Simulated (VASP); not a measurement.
A run of VASP 6.6.1:

INCAR

```
ALGO = Normal
EDIFF = 1E-7
ENCUT = 520
GGA = PE
ISIF = 2
ISMEAR = 0
LASPH = True
LCHARG = False
LREAL = False
LWAVE = False
NBANDS = 46
NELM = 80
PREC = Accurate
SIGMA = 0.05
```

File KPOINTS:

```
k-points
0
Gamma
  8 8 3
```

Contents of POSCAR:

```
GaN
1.0
   -2.2742384928     -2.2742384928      0.0000000000
    2.2742384928     -2.2742384928      0.0000000000
    0.0000000000      0.0000000000     10.5969539710
Ga N
4 4
Direct
    0.5000000000      0.5000000000      0.1609593544
    0.0000000000      0.0000000000      0.3755718269
    0.5000000000      0.5000000000      0.5901842994
    0.0000000000      0.0000000000      0.8047967719
    0.5000000000      0.0000000000      0.2682655906
    0.0000000000      0.5000000000      0.4828780631
    0.5000000000      0.0000000000      0.6974905356
    0.0000000000      0.5000000000      0.0536531181
```

Potentials or basis: VASP PAW PBE potentials, release 64 (Ga_d, N).

The run is started by

```sh
$ cat potpaw_PBE.64/Ga_d/POTCAR potpaw_PBE.64/N/POTCAR > POTCAR
$ mpirun -np 1 vasp_std > vasp.out
```

Hardware: 1 thread of Intel(R) Xeon(R) 6975P-C (Granite Rapids) (shared host).

Task: How long does it take, and how much memory?

Result: Run time: 2.5 min on 1 thread of Intel(R) Xeon(R) 6975P-C (Granite Rapids), on a shared host, peak memory 0.32 GiB. Counts: scf iterations 19, k points 50.
